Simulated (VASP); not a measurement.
Wanted: the native input for a VASP 6.6.1 run.

- Task: single point
- Functional: PBE
- Potentials or basis: VASP PAW PBE potentials, release 64 (Y_sv, N)
- Cutoff: 600 eV
- k mesh: 15 × 15 × 14
- Occupations: fermi-dirac, width 0.05 eV
- Spin: no spin polarisation
- Dipole correction: no
- Further INCAR settings: ALGO = Normal; EDIFF = 1e-06; NBANDS = 15

The structure of YN (WC type) lies in POSCAR:

```
YN
1.0
    2.7981388193      0.0000000000      0.0000000000
   -1.3990694096      2.4232593008      0.0000000000
    0.0000000000      0.0000000000      2.7063367883
Y N
1 1
Direct
    0.0000000000      0.0000000000      0.0000000000
    0.3333333333      0.6666666667      0.5000000000
```

One way to write it, as run:

INCAR

```
SYSTEM = YN
PREC     = Accurate       ! precision mode
ENCUT    = 600            ! plane-wave cutoff, eV
EDIFF    = 1E-6           ! SCF threshold, eV
ISMEAR   = -1             ! smearing method
SIGMA    = 0.05           ! smearing width, eV
LREAL    = .FALSE.        ! projectors in reciprocal space
LASPH    = .TRUE.         ! aspherical terms in the spheres
NELM     = 120            ! most SCF steps
ALGO     = Normal         ! electronic algorithm
ISIF     = 2              ! what is computed and relaxed
LWAVE    = .FALSE.        ! write WAVECAR
LCHARG   = .FALSE.        ! write CHGCAR
GGA      = PE             ! functional
NBANDS   = 15             ! bands
GGA_COMPAT= .FALSE.
```

KPOINTS

```
regular mesh
0
G
  15 15 14
  0 0 0
```

Potentials or basis: VASP PAW PBE potentials, release 64 (Y_sv, N).

The run is started by

```console
$ cat potpaw_PBE.64/Y_sv/POTCAR potpaw_PBE.64/N/POTCAR > POTCAR
$ mpirun -np 1 vasp_std > vasp.out
```

It gave:

| Quantity | Value |
| --- | --- |
| Pressure | 169.2 GPa |
| Band gap on the k mesh | zero (band 8 reaches 9.02 eV, above the bottom of band 9 at 8.17 eV) |

Run time: 40 s on 1 thread of AMD EPYC 9R45 96-Core Processor (Zen 5), on a shared host, peak memory 0.19 GiB.
